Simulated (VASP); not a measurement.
Set up this calculation in VASP 6.6.1, as the native input.

```yaml
Task: single point
Functional: PBEsol
Potentials_or_basis: VASP PAW PBE potentials, release 64 (Ca_sv)
Cutoff: 500 eV
k_mesh: 12 × 12 × 12
Occupations: gaussian, width 0.1 eV
Spin: no spin polarisation
Dipole_correction: no
Further_INCAR_settings: ALGO = Normal; EDIFF = 1e-06; NBANDS = 11
```

The structure of Ca lies in POSCAR:

```
Ca
1.0
    3.4479967645      0.0000000000      0.0000000000
    0.0000000000      3.4479967645      0.0000000000
    0.0000000000      0.0000000000      3.4479967645
Ca
1
Direct
    0.0000000000      0.0000000000      0.0000000000
```

This isn't the form of Ca at room conditions, which is fcc.

This cell differs from its parent crystal: Ba replaced by Ca, lengths x 0.891, strained.

The input as run:

INCAR

```
SYSTEM = Ca
ALGO = Normal ; EDIFF = 1E-6
ENCUT = 500 ; GGA = PS
GGA_COMPAT = .False. ; ISIF = 2
ISMEAR = 0 ; LASPH = .True.
LCHARG = .False. ; LREAL = .False.
LWAVE = .False. ; NBANDS = 11
NELM = 120 ; PREC = Accurate
SIGMA = 0.1
```

KPOINTS

```
k-points
0
Gamma
  12 12 12
  0 0 0
```

Potentials or basis: VASP PAW PBE potentials, release 64 (Ca_sv).

Launch:

```console
$ cat potpaw_PBE.64/Ca_sv/POTCAR > POTCAR
$ mpirun -np 1 vasp_std > vasp.out
```

Results of the run:

```json
{
 "Pressure": "0.0 GPa",
 "Band gap on the k mesh": "zero (bands 5 and 6 overlap by 1.12 eV)"
}
```

Caveat: the cell differs from its parent crystal (Ba replaced by Ca, lengths x 0.891, strained); the PAW data sets were made with another functional, which shifts forces and pressure a little.

It took 20 s on 1 thread of Intel Xeon 8481C, on a shared host, peak memory 0.18 GiB.
